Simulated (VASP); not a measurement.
Write the native input for VASP 6.6.1 that does the following.

| Property | Result |
| --- | --- |
| Task | relaxation of cell and atoms |
| Functional | PBE |
| Potentials or basis | VASP PAW PBE potentials, release 64 (Rb_sv, Pt) |
| Cutoff | 600 eV |
| k mesh | 3 × 3 × 1 |
| Occupations | gaussian, width 0.1 eV |
| Spin | no spin polarisation |
| Dipole correction | no |
| Further INCAR settings | ALGO = Normal; EDIFF = 1e-06; IBRION = 2; EDIFFG = -0.025; NSW = 80; ISIF = 3 |

The structure of Rb2Pt lies in POSCAR:

```
Rb2Pt
1.0
    5.1872201239      0.0184481004     -0.0071106293
   -2.5776335383      4.4073092715      0.0598711478
   -0.0162484641      0.1485949876     11.9536250636
Rb Pt
4 2
Direct
    0.7245648569      0.3938249334      0.3737458539
    0.6988212538      0.2957039291      0.8750025019
    0.2710880460      0.6463959030      0.1273218610
    0.3596165070      0.6821366520      0.6154721849
   -0.0430288477     -0.0273801973     -0.0087956626
   -0.0110618160      0.0093187797      0.5172532608
```

These files were run (other wordings do the same):

INCAR

```
PREC = Accurate
ENCUT = 600
EDIFF = 1E-6
ISMEAR = 0
SIGMA = 0.1
LREAL = False
LASPH = True
NELM = 80
ALGO = Normal
ISIF = 3
LWAVE = False
LCHARG = False
GGA = PE
IBRION = 2
NSW = 80
EDIFFG = -0.025
```

KPOINTS

```
regular mesh
0
Gamma
  3 3 1
```

Potentials or basis: VASP PAW PBE potentials, release 64 (Rb_sv, Pt).

Command:

```sh
$ cat potpaw_PBE.64/Rb_sv/POTCAR potpaw_PBE.64/Pt/POTCAR > POTCAR
$ mpirun -np 1 vasp_std > vasp.out
```

Results of the run:

```json
{
 "Relaxed volume": "49.75 Å³/atom",
 "Relaxed cell": "a = 5.209 Å, b = 5.160 Å, c = 12.786 Å, α = 90.62°, β = 86.43°, γ = 119.50°",
 "Space group after relaxing (to 0.1 Å)": "P-1 (No. 2)",
 "Energy gained by relaxing": "50.0 meV/atom",
 "Ionic steps": "18",
 "Pressure after relaxing": "0.1 GPa",
 "Largest force after relaxing": "0.020 eV/Å",
 "Band gap on the k mesh": "0.57 eV (least direct gap 0.58 eV)"
}
```

Caveat: the k points lie up to 0.49 Å⁻¹ apart in the final cell; spin-orbit coupling is left out, which moves the levels of the heavy elements; an odd mesh through Γ misses points on the zone boundary, where band edges can lie.

Wall time 21 min on 1 thread of Intel Xeon 8259CL, with other jobs on the host, peak memory 0.47 GiB.
